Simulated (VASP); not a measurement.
A run of VASP 6.6.1 is set up as follows.

File INCAR:

```
SYSTEM = P
PREC = Accurate
ENCUT = 520
EDIFF = 1E-6
ISMEAR = 0
SIGMA = 0.1
LREAL = .FALSE.
LASPH = .TRUE.
NELM = 80
ALGO = Fast
ISIF = 2
LWAVE = .FALSE.
LCHARG = .FALSE.
GGA = PE
NBANDS = 24
```

File KPOINTS:

```
Automatic mesh
0
G
  6 6 2
  0 0 0
```

File POSCAR:

```
P
1.0
    3.2069561001      0.0000000000      0.0000000000
    0.0000000000      3.2069561001      0.0000000000
    0.0000000000      0.0000000000     13.8303422847
P
6
Direct
    0.0000000000      0.5000000000      0.3576824224
    0.5000000000      0.0000000000      0.1423175776
    0.0000000000      0.5000000000      0.6423175776
    0.5000000000      0.0000000000      0.8576824224
    0.0000000000      0.0000000000      0.7500000000
    0.0000000000      0.0000000000      0.2500000000
```

Potentials or basis: VASP PAW PBE potentials, release 64 (P).

Run with:

```sh
$ cat potpaw_PBE.64/P/POTCAR > POTCAR
$ mpirun -np 1 vasp_std > vasp.out
```

**Question.** What does it give for the largest force?

**Answer.** 0.083 eV/Å.

**Question.** Estimate the band gap on the k mesh.

**Answer.** Zero (bands 15 and 16 overlap by 3.41 eV).

Stress tensor (GPa, compression positive):
```
-0.22  0.00  0.00
 0.00 -0.22  0.00
 0.00  0.00 -0.10
```

Caveat: this functional lacks dispersion, which binds layers or chains, so the pressure and a relaxed spacing across them are unreliable.

Timing: the PBE single point behind this (6 atoms in its input) took 57 s on one MPI rank of virtual AMD Turin. The host was shared, so the time is rough.
